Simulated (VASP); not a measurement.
YN:

```
Y N
1.0
     2.98145    0.00000    0.00000
     0.00000    2.98145    0.00000
     0.00000    0.00000    2.98145
Y N
1 1
Direct
  0.00000 0.00000 0.00000
  0.50000 0.50000 0.50000
```

Base run:

- Program: VASP 6.6.1
- Functional: PBE
- Potentials or basis: VASP PAW PBE potentials, release 64 (Y_sv, N)
- Cutoff: 600 eV
- k mesh: 6 × 6 × 6
- Occupations: fermi-dirac, width 0.02 eV
- Spin: no spin polarisation

Its results: band gap on the k mesh zero (bands 8 and 9 overlap by 0.65 eV); pressure 1.9 GPa.

Question: The run is repeated on the same cell with these changes: functional from PBE to r2SCAN; cutoff from 600 eV to 660 eV. What comes out?

Answer: Band gap on the k mesh zero (bands 8 and 9 overlap by 0.44 eV); pressure -0.1 GPa.

Caveats: the PAW data sets were made with another functional, which shifts forces and pressure a little (at least some runs).

Wall time of the runs with 2 atoms in the input: PBE single point, 9.6 s; r2SCAN single point, 52 s. They ran on one MPI rank of AMD EPYC 7R43 (Zen 3). Launch command: `mpirun -np 1 vasp_std > vasp.out`. Each time covers all that its run computed. The hosts were shared with other jobs.
